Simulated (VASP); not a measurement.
# Re (P6_3/mmc) in VASP: further runs, part 2 of 2

VASP 6.6.1. The steps go on from the part before.

### Step 4. Relaxation of shape and atoms at fixed volume, PBE (14.05 Å³/atom)

This run uses another cell than the first one, of 14.05 Å³/atom.

The input, INCAR:

```
SYSTEM = Re
PREC = Accurate
ENCUT = 600
EDIFF = 1E-6
ISMEAR = 0
SIGMA = 0.1
LREAL = .False.
LASPH = .True.
NELM = 100
ALGO = Fast
ISIF = 4
LWAVE = .False.
LCHARG = .False.
GGA = PE
IBRION = 2
NSW = 50
EDIFFG = -0.01
```

The input, KPOINTS:

```
regular mesh
0
Gamma
  18 18 10
  0 0 0
```

The input, POSCAR:

```
Re
1.0
    2.7181926215      0.0000000000      0.0000000000
   -1.3590963107      2.3540238626      0.0000000000
    0.0000000000      0.0000000000      4.3925413419
Re
2
Direct
    0.3333333333      0.6666666667      0.2500000000
    0.6666666667      0.3333333333      0.7500000000
```

Potentials or basis: VASP PAW PBE potentials, release 64 (Re).

Run with:

```sh
cat potpaw_PBE.64/Re/POTCAR > POTCAR
mpirun -np 1 vasp_std > vasp.out
```

OUTCAR:

```text
SYSTEM = Re
   PREC = Accurate
   ENCUT = 600
   EDIFF = 1E-6
   ISMEAR = 0
   LREAL = .False.
   LASPH = .True.
   NELM = 100
   ISIF = 4
   GGA = PE
   IBRION = 2
   NSW = 50
   EDIFFG = -0.01

 ion  position               nearest neighbor table
   1  0.333  0.667  0.250-   2 2.70   2 2.70   2 2.70   2 2.70   2 2.70   2 2.70
   2  0.667  0.333  0.750-   1 2.70   1 2.70   1 2.70   1 2.70   1 2.70   1 2.70

  LATTYP: Found a hexagonal cell.
 ALAT       =     2.7181926215
 C/A-ratio  =     1.6159786864

  Lattice vectors:

 A1 = (   2.7181926215,   0.0000000000,   0.0000000000)
 A2 = (  -1.3590963107,   2.3540238626,   0.0000000000)
 A3 = (   0.0000000000,   0.0000000000,   4.3925413419)

Analysis of symmetry for initial positions (statically):
=====================================================================
 Subroutine PRICEL returns:
 Original cell was already a primitive cell.

 Routine SETGRP: Setting up the symmetry group for a
 hexagonal supercell.
[... 180 lines left out ...]
  band No.  band energies     occupation
      1      -1.7192      2.00000
      2       1.4948      2.00000
      3       6.7570      2.00000
      4       6.7610      2.00000
      5       6.7610      2.00000
      6       7.6605      2.00000
      7       7.6605      2.00000
      8       8.6608      0.00360
      9       8.6608      0.00360
     10       9.1821      0.00000
     11      12.0466      0.00000
[... 309 lines left out ...]
 k-point    24 :       0.3889    0.1111    0.0000
  band No.  band energies     occupation
      1       2.5728      2.00000
      2       2.7299      2.00000
      3       2.9917      2.00000
      4       6.1211      2.00000
      5       6.2271      2.00000
      6       7.0105      2.00000
      7       7.8063      2.00000
      8      11.8868      0.00000
      9      12.5432      0.00000
     10      12.8452      0.00000
     11      14.5393      0.00000

 [... further k-points ...]

------------------------ aborting loop because EDIFF is reached ----------------------------------------

  FORCE on cell =-STRESS in cart. coord.  units (eV):
  Direction    XX          YY          ZZ          XY          YZ          ZX
  --------------------------------------------------------------------------------------
  -------------------------------------------------------------------------------------
  Total        4.5535616      4.5535616      4.5466127      0.0000000     -0.0000000     -0.0000000
  in kB      259.5702106    259.5702106    259.1741001      0.0000000     -0.0000000     -0.0000000
  external PRESSURE =     259.4381738 kB  Pullay stress =       0.0000000 kB

 VOLUME and BASIS-vectors are now :
 -----------------------------------------------------------------------------
  energy-cutoff  :      600.00
  volume of cell :       28.11
      direct lattice vectors                 reciprocal lattice vectors
     2.718192622  0.000000000  0.000000000     0.367891514  0.212402265  0.000000000
    -1.359096311  2.354023863  0.000000000     0.000000000  0.424804530  0.000000000
     0.000000000  0.000000000  4.392541342     0.000000000  0.000000000  0.227658643

 POSITION                                       TOTAL-FORCE (eV/Angst)
 -----------------------------------------------------------------------------------
     -0.00000      1.56935      1.09814         0.000000     -0.000000      0.000000
      1.35910      0.78467      3.29441        -0.000000      0.000000      0.000000
 -----------------------------------------------------------------------------------
    total drift:                                0.000000     -0.000000     -0.000000

  FREE ENERGIE OF THE ION-ELECTRON SYSTEM (eV)
  ---------------------------------------------------
  free  energy   TOTEN  =       -24.7215342808 eV

  energy  without entropy=      -24.7137564449  energy(sigma->0) =      -24.71764536

 reached required accuracy - stopping structural energy minimisation
```

OSZICAR:

```text
N       E                     dE             d eps       ncg     rms          rms(c)
DAV:   1     0.369314947586E+02    0.36931E+02   -0.75514E+03  8593   0.176E+03
DAV:   2    -0.183282099984E+02   -0.55260E+02   -0.47518E+02  7645   0.331E+02
DAV:   3    -0.255905281778E+02   -0.72623E+01   -0.57927E+01  8046   0.302E+02
DAV:   4    -0.260181727375E+02   -0.42764E+00   -0.38229E+00  8927   0.344E+01
DAV:   5    -0.260329131681E+02   -0.14740E-01   -0.14191E-01  8370   0.369E+00    0.466E+01
RMM:   6    -0.250264550708E+02    0.10065E+01   -0.17618E-01  4969   0.273E+01    0.192E+01
RMM:   7    -0.247162476894E+02    0.31021E+00   -0.26763E+00  6478   0.310E+01    0.113E+00
RMM:   8    -0.247215510226E+02   -0.53033E-02   -0.17464E-01  6382   0.502E+00    0.101E+00
RMM:   9    -0.247225207675E+02   -0.96974E-03   -0.46276E-02  6568   0.123E+00    0.290E-01
RMM:  10    -0.247211110496E+02    0.14097E-02   -0.60036E-03  5424   0.219E+00    0.995E-02
RMM:  11    -0.247214408821E+02   -0.32983E-03   -0.51035E-03  6493   0.623E-01    0.289E-02
RMM:  12    -0.247215153284E+02   -0.74446E-04   -0.92551E-04  6546   0.180E-01    0.120E-02
RMM:  13    -0.247215295543E+02   -0.14226E-04   -0.16475E-04  5725   0.873E-02    0.242E-03
RMM:  14    -0.247215325749E+02   -0.30206E-05   -0.40189E-05  4830   0.458E-02    0.113E-02
RMM:  15    -0.247215337178E+02   -0.11428E-05   -0.10621E-05  3962   0.770E-02    0.291E-03
RMM:  16    -0.247215342808E+02   -0.56304E-06   -0.51497E-06  3878   0.893E-02
   1 F= -.24721534E+02 E0= -.24717645E+02  d E =-.247215E+02
```

CONTCAR:

```text
Re
   1.00000000000000
     2.7181926215000001    0.0000000000000000    0.0000000000000000
    -1.3590963107000000    2.3540238626000001    0.0000000000000000
     0.0000000000000000    0.0000000000000000    4.3925413419000003
  Re
     2
Direct
     0.3333333332999970    0.6666666667000030    0.2500000000000000
     0.6666666667000030    0.3333333332999970    0.7500000000000000

  0.00000000E+00  0.00000000E+00  0.00000000E+00
  0.00000000E+00  0.00000000E+00  0.00000000E+00
```

It took 34 s on 1 thread of Intel Xeon 6975P-C (Granite Rapids), shared host; peak memory 0.22 GiB.

Results:

```
Free energy             : -24.7215 eV
Pressure after relaxing : 25.9 GPa
Band gap on the k mesh  : zero (bands 7 and 8 overlap by 3.45 eV)
```

Final structure:
```xyz
2
Lattice="2.7182 0.0000 0.0000 -1.3591 2.3540 0.0000 0.0000 0.0000 4.3925" Properties=species:S:1:pos:R:3 pbc="T T T"
Re    0.0000    1.5693    1.0981
Re    1.3591    0.7847    3.2944
```

Caveat: spin-orbit coupling is left out, which moves the levels of the heavy elements.

### Step 5. Overview

| task | cell | cutoff (eV) | gap on the mesh (eV) | pressure (GPa) |
| --- | --- | --- | --- | --- |
| single point | a = 2.856, b = 2.856, c = 4.613 Å, angles 90.0, 90.0, 120.0°, 2 atoms | 520 | none | -26.7 |
| relaxation of shape and atoms at fixed volume | relaxed from a = 2.689, b = 2.689, c = 4.345 Å, angles 90.0, 90.0, 120.0°, 2 atoms | 600 | none | 42.8 |
| relaxation of shape and atoms at fixed volume | relaxed from a = 2.718, b = 2.718, c = 4.393 Å, angles 90.0, 90.0, 120.0°, 2 atoms | 600 | none | 25.9 |

Alike in all rows: level PBE; potentials or basis VASP PAW PBE potentials, release 64 (Re); no spin polarisation; k mesh 18 × 18 × 10; smearing gaussian 0.1 eV.

Caveats: spin-orbit coupling is left out, which moves the levels of the heavy elements; the cell stands under tension (at least some runs).

Total energies depend on the potentials used, so only differences within one code and one set of settings carry meaning.
